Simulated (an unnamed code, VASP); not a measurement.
One calculation of S, two programs

INCAR

```
SYSTEM = S
PREC     = Accurate       ! precision mode
ENCUT    = 520            ! plane-wave cutoff, eV
EDIFF    = 1E-6           ! SCF threshold, eV
ISMEAR   = 0              ! smearing method
SIGMA    = 0.15           ! smearing width, eV
LREAL    = .False.        ! projectors in reciprocal space
LASPH    = .True.         ! aspherical terms in the spheres
NELM     = 60             ! most SCF steps
ALGO     = Normal         ! electronic algorithm
ISIF     = 2              ! what is computed and relaxed
LWAVE    = .False.        ! write WAVECAR
LCHARG   = .True.         ! write CHGCAR
GGA      = PS             ! functional
LELF     = .True.         ! ELF
LVHAR    = .True.       
NBANDS   = 9              ! bands
```

KPOINTS

```
Automatic mesh
0
Gamma
  20 20 20
  0 0 0
```

Contents of POSCAR:

```
S
1.0
    0.0000000000      1.9444915854      2.0442091026
    1.9444915854      0.0000000000      2.0442091026
    1.9444915854      1.9444915854      0.0000000000
S
1
Direct
    0.0000000000      0.0000000000      0.0000000000
```

Input for the unnamed code:

```yaml
crystal:
  lattice:
    - [0.0, 1.9444915854, 2.0442091026]
    - [1.9444915854, 0.0, 2.0442091026]
    - [1.9444915854, 1.9444915854, 0.0]
  atoms:
    - { symbol: S, position: [0.0, 0.0, 0.0] }
basis:
  ecutwfc: 420
kpoints:
  mp_grid: { grid: [20, 20, 20] }
hamiltonian:
  xc: pbesol
scf:
  occupations: { method: gaussian, width: 0.15 }
output:
  forces: true
  stress: true
  eigenvalues: true
```

Change from the starting cell: strain -0.025 along x and y, +0.025 along z, atoms carried along.

Alike in both runs: task single point; functional PBEsol; k mesh 20 × 20 × 20; occupations gaussian, width 0.15 eV; no spin polarisation.

```csv
,VASP,unnamed code
version,VASP 6.6.1,unnamed code
potentials or method,"VASP PAW PBE potentials, release 64 (S)","scalar-relativistic, plane waves, PAW"
plane-wave cutoff (eV),520,420
valence electrons in the cell,6,6
```

The unnamed code gave:

- gap on the k mesh at the Fermi level (eV): none
- pressure (GPa): -3.1
- traceless stress, the component that is largest in VASP (GPa): 2.77

Estimate VASP's values.

gap on the k mesh at the Fermi level (eV): none; pressure (GPa): -3.1; traceless stress, the component that is largest in VASP (GPa): 2.76.

VASP's potentials were made for PBE, not for PBEsol. A gap of «none» marks a metal or a gap that the smearing closes.
